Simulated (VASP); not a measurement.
# In4Sb3As (P-43m) in VASP: notebook

The runs below take In4Sb3As through relaxation of the atoms, single point, with PBE.

All numbers are computed with VASP 6.6.1; they aren't measurements. Logs are shortened: lines on timing, memory, paths and dates and some standing lists are left out, and cuts for length are marked.

### 1 The cell of the first run

Symmetry: P-43m, No. 215, cubic system. The conventional cell has a = 6.254 Å, b = 6.254 Å, c = 6.254 Å, α = 90.00°, β = 90.00°, γ = 90.00°. In (site symmetry 3m) has 1 As at 2.61 Å and 3 Sb at 2.74 Å within 3.4 Å. Sb (site symmetry -42m) has 4 In at 2.74 Å within 3.6 Å. Within 3.4 Å of As (site symmetry -43m) lie 4 In at 2.61 Å.

### 2 Relaxation of the atoms, PBE (30.58 Å³/atom)

INCAR reads:

```
PREC     = Accurate       # precision mode
ENCUT    = 520            # plane-wave cutoff, eV
EDIFF    = 1E-7           # SCF threshold, eV
ISMEAR   = 0              # smearing method
SIGMA    = 0.1            # smearing width, eV
LREAL    = F              # projectors in reciprocal space
LASPH    = T              # aspherical terms in the spheres
NELM     = 80             # most SCF steps
ALGO     = Normal         # electronic algorithm
ISIF     = 2              # what is computed and relaxed
LWAVE    = F              # write WAVECAR
LCHARG   = F              # write CHGCAR
GGA      = PE             # functional
IBRION   = 2              # ionic algorithm
NSW      = 50             # ionic steps
EDIFFG   = -0.01          # ionic threshold
KPAR     = 4
```

KPOINTS reads:

```
regular mesh
0
Gamma
  6 6 6
```

POSCAR reads:

```
In4Sb3As
1.0
    6.2539338802      0.0000000000      0.0000000000
    0.0000000000      6.2539338802      0.0000000000
    0.0000000000      0.0000000000      6.2539338802
In Sb As
4 3 1
Direct
    0.2411366931      0.7588633069      0.2411366931
    0.2411366931      0.2411366931      0.7588633069
    0.7588633069      0.7588633069      0.7588633069
    0.7588633069      0.2411366931      0.2411366931
    0.0000000000      0.5000000000      0.5000000000
    0.5000000000      0.5000000000      0.0000000000
    0.5000000000      0.0000000000      0.5000000000
    0.0000000000      0.0000000000      0.0000000000
```

Potentials or basis: VASP PAW PBE potentials, release 64 (In_d, Sb, As).

The run is started by

```console
> cat potpaw_PBE.64/In_d/POTCAR potpaw_PBE.64/Sb/POTCAR potpaw_PBE.64/As/POTCAR > POTCAR
> mpirun -np 4 vasp_std > vasp.out
```

OUTCAR:

```text
PREC = Accurate
   ENCUT = 520
   EDIFF = 1E-7
   ISMEAR = 0
   LREAL = F
   LASPH = T
   NELM = 80
   ISIF = 2
   GGA = PE
   IBRION = 2
   NSW = 50
   EDIFFG = -0.01

 ion  position               nearest neighbor table
   1  0.241  0.759  0.241-   8 2.61   6 2.74   7 2.74   5 2.74
   2  0.241  0.241  0.759-   8 2.61   6 2.74   7 2.74   5 2.74
   3  0.759  0.759  0.759-   8 2.61   6 2.74   7 2.74   5 2.74
   4  0.759  0.241  0.241-   8 2.61   6 2.74   7 2.74   5 2.74
   5  0.000  0.500  0.500-   1 2.74   2 2.74   3 2.74   4 2.74
   6  0.500  0.500  0.000-   1 2.74   2 2.74   3 2.74   4 2.74
   7  0.500  0.000  0.500-   1 2.74   2 2.74   3 2.74   4 2.74
   8  0.000  0.000  0.000-   1 2.61   2 2.61   3 2.61   4 2.61

  LATTYP: Found a simple cubic cell.
 ALAT       =     6.2539338802

  Lattice vectors:

 A1 = (   6.2539338802,   0.0000000000,   0.0000000000)
 A2 = (   0.0000000000,   6.2539338802,   0.0000000000)
 A3 = (   0.0000000000,   0.0000000000,   6.2539338802)

Analysis of symmetry for initial positions (statically):
=====================================================================
 Subroutine PRICEL returns:
 Original cell was already a primitive cell.

 Routine SETGRP: Setting up the symmetry group for a
 simple cubic supercell.

 Subroutine GETGRP returns: Found 24 space group operations
 (whereof 24 operations were pure point group operations)
 out of a pool of 48 trial point group operations.

The static configuration has the point symmetry T_d .

Analysis of symmetry for dynamics (positions and initial velocities):
=====================================================================
 Subroutine PRICEL returns:
 Original cell was already a primitive cell.

 Routine SETGRP: Setting up the symmetry group for a
 simple cubic supercell.

 Subroutine GETGRP returns: Found 24 space group operations
 (whereof 24 operations were pure point group operations)
 out of a pool of 48 trial point group operations.

The dynamic configuration has the point symmetry T_d .

 Subroutine INISYM returns: Found 24 space group operations
 (whereof 24 operations are pure point group operations),
 and found     1 'primitive' translations

[... 105 lines left out ...]
   IBRION =      2    ionic relax: 0-MD 1-quasi-New 2-CG
   NFREE  =      1    steps in history (QN), initial steepest desc. (CG)
   ISIF   =      2    stress and relaxation
   ISYM   =      2    0-nonsym 1-usesym 2-fastsym
   POTIM  = 0.5000    time-step for ionic-motion
   TEBEG  =    0.0;   TEEND  =   0.0 temperature during run
   PSTRESS=    0.0 pullay stress
   NELECT =      72.0000    total number of electrons
   NUPDOWN=      -1.0000    fix difference up-down
   EMIN   =  10.00;   EMAX   =-10.00  energy-range for DOS
   EFERMI =   0.00;   METHOD = LEGACY
   ISMEAR =     0;   SIGMA  =   0.10  broadening in eV -4-tet -1-fermi 0-gaus
   EFERMI_NEDOS =   21; number of points for ismear=-14 and -15
   IALGO  =     38    algorithm
   IMIX   =      4    mixing-type and parameters
     AMIX     =   0.40;   BMIX     =  1.00
     AMIX_MAG =   1.60;   BMIX_MAG =  1.00
  volume/ion in A,a.u.               =      30.58       206.33
  Fermi-wavevector in a.u.,A,eV,Ry     =   1.089011  2.057933 16.135769  1.185946
  Thomas-Fermi vector in A             =   2.225205
   LORBIT       =      0    0 simple, 1 ext, 2 COOP (PROOUT), +10 PAW based schemes
   GGA     = PE    functional components
   LHFCALC =     F    Hartree Fock is set to
   AEXX    =    0.0000 exact exchange contribution
   IVDW    =     0    specifies the selected vdW correction
   LEPSILON=     F    determine dielectric tensor
   LRPA    =     F    only Hartree local field effects (RPA)
 conjugate gradient relaxation of ions
 non-spin polarized calculation
 Gauss-broadening in eV      SIGMA  =   0.10
  energy-cutoff  :      520.00
  volume of cell :      244.60
 maximum number of plane-waves:      6704
 NGX is ok and might be reduce to    48

 number of electron      71.9999995 magnetization

 Free energy of the ion-electron system (eV)
  ---------------------------------------------------
  ext. energy  EPLUGINS =         0.00000000
  ---------------------------------------------------
  free energy    TOTEN  =       -27.83717765 eV

  energy without entropy =      -27.83594545  energy(sigma->0) =      -27.83656155

 E-fermi :   5.6711     XC(G=0):  -9.0322

 val. band max:        5.6343248718   @ k =   0.0000   0.0000   0.0000
 cond. band min:       5.7407056630   @ k =   0.5000   0.5000   0.5000
 fundamental gap:      0.1063807912
 Fermi energy:         5.6710554205

 k-point     1 :       0.0000    0.0000    0.0000
  band No.  band energies     occupation
      1      -9.2574      2.00000
      2      -9.2003      2.00000
      3      -9.2003      2.00000
      4      -9.0929      2.00000
      5      -9.0929      2.00000
      6      -9.0929      2.00000
[... 909 lines left out ...]
     42       9.4268      0.00000
     43       9.6815      0.00000

------------------------ aborting loop because EDIFF is reached ----------------------------------------

  FORCE on cell =-STRESS in cart. coord.  units (eV):
  Direction    XX          YY          ZZ          XY          YZ          ZX
  --------------------------------------------------------------------------------------
  -------------------------------------------------------------------------------------
  Total       10.3211472     10.3211472     10.3211472      0.0000000     -0.0000000     -0.0000000
  in kB       67.6049816     67.6049816     67.6049816      0.0000000     -0.0000000     -0.0000000
  external PRESSURE =      67.6049816 kB  Pullay stress =       0.0000000 kB

 VOLUME and BASIS-vectors are now :
 -----------------------------------------------------------------------------
  energy-cutoff  :      520.00
  volume of cell :      244.60
      direct lattice vectors                 reciprocal lattice vectors
     6.253933880  0.000000000  0.000000000     0.159899356  0.000000000  0.000000000
     0.000000000  6.253933880  0.000000000     0.000000000  0.159899356  0.000000000
     0.000000000  0.000000000  6.253933880     0.000000000  0.000000000  0.159899356

 POSITION                                       TOTAL-FORCE (eV/Angst)
 -----------------------------------------------------------------------------------
      1.50805      4.74588      1.50805        -0.005322      0.005322     -0.005322
      1.50805      1.50805      4.74588        -0.005322     -0.005322      0.005322
      4.74588      4.74588      4.74588         0.005322      0.005322      0.005322
      4.74588      1.50805      1.50805         0.005322     -0.005322     -0.005322
      0.00000      3.12697      3.12697        -0.000000      0.000000      0.000000
      3.12697      3.12697      0.00000        -0.000000      0.000000      0.000000
      3.12697      0.00000      3.12697        -0.000000      0.000000      0.000000
      0.00000      0.00000      0.00000        -0.000000      0.000000      0.000000
 -----------------------------------------------------------------------------------
    total drift:                               -0.000000     -0.000000      0.000000

  FREE ENERGIE OF THE ION-ELECTRON SYSTEM (eV)
  ---------------------------------------------------
  free  energy   TOTEN  =       -27.8371776515 eV

  energy  without entropy=      -27.8359454518  energy(sigma->0) =      -27.83656155

 reached required accuracy - stopping structural energy minimisation
```

OSZICAR:

```text
N       E                     dE             d eps       ncg     rms          rms(c)
DAV:   1     0.670602398107E+03    0.67060E+03   -0.31499E+04  1720   0.179E+03
DAV:   2     0.544698886290E+02   -0.61613E+03   -0.60641E+03  1736   0.450E+02
DAV:   3    -0.240496151833E+02   -0.78520E+02   -0.76674E+02  2000   0.181E+02
DAV:   4    -0.283289693990E+02   -0.42794E+01   -0.42587E+01  2079   0.424E+01
DAV:   5    -0.284917420875E+02   -0.16277E+00   -0.16271E+00  2289   0.820E+00    0.991E+00
DAV:   6    -0.279022906216E+02    0.58945E+00   -0.11458E+00  2342   0.106E+01    0.550E+00
DAV:   7    -0.278368670721E+02    0.65424E-01   -0.69973E-01  2604   0.474E+00    0.139E+00
DAV:   8    -0.278347793726E+02    0.20877E-02   -0.97075E-02  2399   0.289E+00    0.627E-01
DAV:   9    -0.278359767412E+02   -0.11974E-02   -0.11105E-02  2159   0.801E-01    0.392E-01
DAV:  10    -0.278368889337E+02   -0.91219E-03   -0.26406E-03  2399   0.295E-01    0.155E-01
DAV:  11    -0.278371615275E+02   -0.27259E-03   -0.72141E-04  1984   0.132E-01    0.432E-02
DAV:  12    -0.278371656534E+02   -0.41259E-05   -0.91088E-05  2341   0.570E-02    0.404E-02
DAV:  13    -0.278371738062E+02   -0.81528E-05   -0.53850E-05  2010   0.382E-02    0.220E-02
DAV:  14    -0.278371773208E+02   -0.35146E-05   -0.41014E-06  1772   0.942E-03    0.671E-03
DAV:  15    -0.278371775657E+02   -0.24491E-06   -0.11123E-06  1790   0.399E-03    0.308E-03
DAV:  16    -0.278371776659E+02   -0.10020E-06   -0.98841E-08  1263   0.211E-03    0.168E-03
DAV:  17    -0.278371776515E+02    0.14413E-07   -0.30739E-08   998   0.155E-03
   1 F= -.27837178E+02 E0= -.27836562E+02  d E =-.278372E+02
```

Wall time 58 s (4 MPI ranks of Intel Xeon Platinum 8259CL at 2.50GHz (Skylake/Cascade Lake), shared host); peak memory 0.45 GiB.

Results:

```yaml
Free_energy: -27.8372 eV
Pressure_after_relaxing: 6.8 GPa
Largest_force_after_relaxing: 0.009 eV/Å
Band_gap_on_the_k_mesh: zero (filled and empty bands touch)
```

Forces on the atoms (eV/Å):
```
In  -0.005  0.005 -0.005
In  -0.005 -0.005  0.005
In   0.005  0.005  0.005
In   0.005 -0.005 -0.005
Sb   0.000  0.000  0.000
Sb   0.000  0.000  0.000
Sb   0.000  0.000  0.000
As   0.000  0.000  0.000
```

Final structure:
```
In Sb As
1.0
     6.25393    0.00000    0.00000
     0.00000    6.25393    0.00000
     0.00000    0.00000    6.25393
In Sb As
4 3 1
Direct
  0.24114 0.75886 0.24114
  0.24114 0.24114 0.75886
  0.75886 0.75886 0.75886
  0.75886 0.24114 0.24114
  0.00000 0.50000 0.50000
  0.50000 0.50000 0.00000
  0.50000 0.00000 0.50000
  0.00000 0.00000 0.00000
```

Levels at points of the mesh, in eV from the Fermi level:
```csv
k point,band 32,band 33,band 34,band 35,band 36,band 37,band 38,band 39,band 40,band 41
"(0.00, 0.00, 0.00)",-2.45,-2.45,-0.10,-0.04,-0.04,-0.04,1.15,1.15,1.38,1.38
"(0.50, 0.00, 0.00)",-3.00,-1.81,-1.81,-1.42,-1.42,1.53,1.63,2.49,2.64,3.74
"(0.50, 0.50, 0.00)",-2.90,-1.42,-1.42,-1.12,-0.90,1.79,2.11,2.40,2.40,4.21
"(0.50, 0.50, 0.50)",-1.03,-1.03,-1.03,-0.84,-0.84,0.07,0.87,0.87,0.87,3.76
```

Caveat: the relaxation stopped at its first step, so nothing moved; semilocal functionals underestimate gaps, and a narrow one can read as zero; spin-orbit coupling is left out, which moves the levels of the heavy elements.

### 3 Single point, PBE

This run uses another cell than the first one, of 34.74 Å³/atom.

INCAR reads:

```
SYSTEM = In4Sb3As
PREC = Accurate
ENCUT = 520
EDIFF = 1E-6
ISMEAR = 0
SIGMA = 0.1
LREAL = .FALSE.
LASPH = .TRUE.
NELM = 60
ALGO = Normal
ISIF = 2
LWAVE = .FALSE.
LCHARG = .FALSE.
GGA = PE
NBANDS = 46
```

KPOINTS reads:

```
regular mesh
0
G
  4 4 4
  0 0 0
```

POSCAR reads:

```
In4Sb3As
1.0
    6.5261802000      0.0000000000      0.0000000000
    0.0000000000      6.5261802000      0.0000000000
    0.0000000000      0.0000000000      6.5261802000
In Sb As
4 3 1
Direct
    0.2416650000      0.7583350000      0.2416650000
    0.2416650000      0.2416650000      0.7583350000
    0.7583350000      0.7583350000      0.7583350000
    0.7583350000      0.2416650000      0.2416650000
    0.0000000000      0.5000000000      0.5000000000
    0.5000000000      0.5000000000      0.0000000000
    0.5000000000      0.0000000000      0.5000000000
    0.0000000000      0.0000000000      0.0000000000
```

Potentials or basis: VASP PAW PBE potentials, release 64 (In_d, Sb, As).

The run is started by

```console
> cat potpaw_PBE.64/In_d/POTCAR potpaw_PBE.64/Sb/POTCAR potpaw_PBE.64/As/POTCAR > POTCAR
> mpirun -np 1 vasp_std > vasp.out
```

Run time: 83 s. Hardware: 1 thread of Intel Xeon 6975P-C (Granite Rapids), shared host; peak memory 0.41 GiB.

It converged, with:

```
Free energy            : -28.4459 eV
Pressure               : 0.0 GPa
Largest force          : 0.009 eV/Å
Band gap on the k mesh : zero (bands 36 and 37 overlap by 0.01 eV)
```

Forces on the atoms (eV/Å):
```
In  -0.005  0.005 -0.005
In  -0.005 -0.005  0.005
In   0.005  0.005  0.005
In   0.005 -0.005 -0.005
Sb   0.000  0.000  0.000
Sb   0.000  0.000  0.000
Sb   0.000  0.000  0.000
As   0.000  0.000  0.000
```

Levels at points of the mesh, in eV from the Fermi level:
```
           k point  band 33  band 34  band 35  band 36  band 37  band 38  band 39  band 40
(0.00, 0.00, 0.00)    -2.01    -0.68     0.00     0.00     0.00     1.43     1.43     1.47
(0.50, 0.00, 0.00)    -1.45    -1.45    -1.13    -1.13     1.61     1.80     2.25     2.48
(0.50, 0.50, 0.00)    -1.13    -1.13    -0.89    -0.70     1.67     1.89     2.16     2.16
(0.50, 0.50, 0.50)    -0.82    -0.82    -0.66    -0.66    -0.01     0.64     0.64     0.64
```

Caveat: semilocal functionals underestimate gaps, and a narrow one can read as zero; spin-orbit coupling is left out, which moves the levels of the heavy elements.

(Part 1 of 2 ends here.)

The gap in the log of VASP goes by the Fermi energy; the results here count the filled bands.